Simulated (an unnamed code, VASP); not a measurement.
Two plane-wave programs on GaSb

INCAR

```
SYSTEM = GaSb
PREC = Accurate
ENCUT = 500
EDIFF = 1E-6
ISMEAR = 0
SIGMA = 0.1
LREAL = .False.
LASPH = .True.
NELM = 120
ALGO = Normal
ISIF = 2
LWAVE = .False.
LCHARG = .False.
GGA = PE
NBANDS = 16
GGA_COMPAT = .False.
```

File KPOINTS:

```
regular mesh
0
Gamma
  6 6 6
  0 0 0
```

The input POSCAR:

```
GaSb
1.0
    0.0000000000      3.1815159447      3.1815159447
    3.1815159447      0.0000000000      3.1815159447
    3.1815159447      3.1815159447      0.0000000000
Ga Sb
1 1
Direct
    0.2500000000      0.2500000000      0.2500000000
    0.0000000000      0.0000000000      0.0000000000
```

Input for the unnamed code:

```yaml
crystal:
  lattice:
    - [0.0, 3.1815159447, 3.1815159447]
    - [3.1815159447, 0.0, 3.1815159447]
    - [3.1815159447, 3.1815159447, 0.0]
  atoms:
    - { symbol: Ga, position: [0.25, 0.25, 0.25] }
    - { symbol: Sb, position: [0.0, 0.0, 0.0] }
basis:
  ecutwfc: 420
kpoints:
  mp_grid: { grid: [6, 6, 6] }
hamiltonian:
  xc: pbe
scf:
  occupations: { method: gaussian, width: 0.1 }
output:
  forces: true
  stress: true
  eigenvalues: true
```

Alike in both runs: task single point; functional PBE; k mesh 6 × 6 × 6; occupations gaussian, width 0.1 eV; no spin polarisation.

|  | VASP | unnamed code |
| --- | --- | --- |
| version | VASP 6.6.1 | unnamed code |
| potentials or method | VASP PAW PBE potentials, release 64 (Ga_d, Sb), cutoff 500 eV | scalar-relativistic, plane waves, PAW |
| valence electrons in the cell | 18 | 28 |

```tsv
	VASP	unnamed code	unnamed code less VASP
gap on the k mesh at the Fermi level (eV)	none	none	-
pressure (GPa)	-2.6	-2.6	-0.05
```

A gap of «none» marks a metal or a gap that the smearing closes. VASP's potentials hold 18 valence electrons a cell and the unnamed code's 28, so a difference there can come from the potentials and not from the codes.

Spin-orbit coupling is off throughout.

Time and hardware:

- unnamed code: 3.9 s of wall time on 1 thread (processor not recorded), started by `dft run input.yaml --threads 1 --pin off --max-ram 1331MiB --backend cpu --events-out ev --progress --plain --runs-dir out`.

Each time is that of a single run on a host shared with other jobs, which can slow it. A run may also have computed things that aren't shown. The unnamed code was a development build.
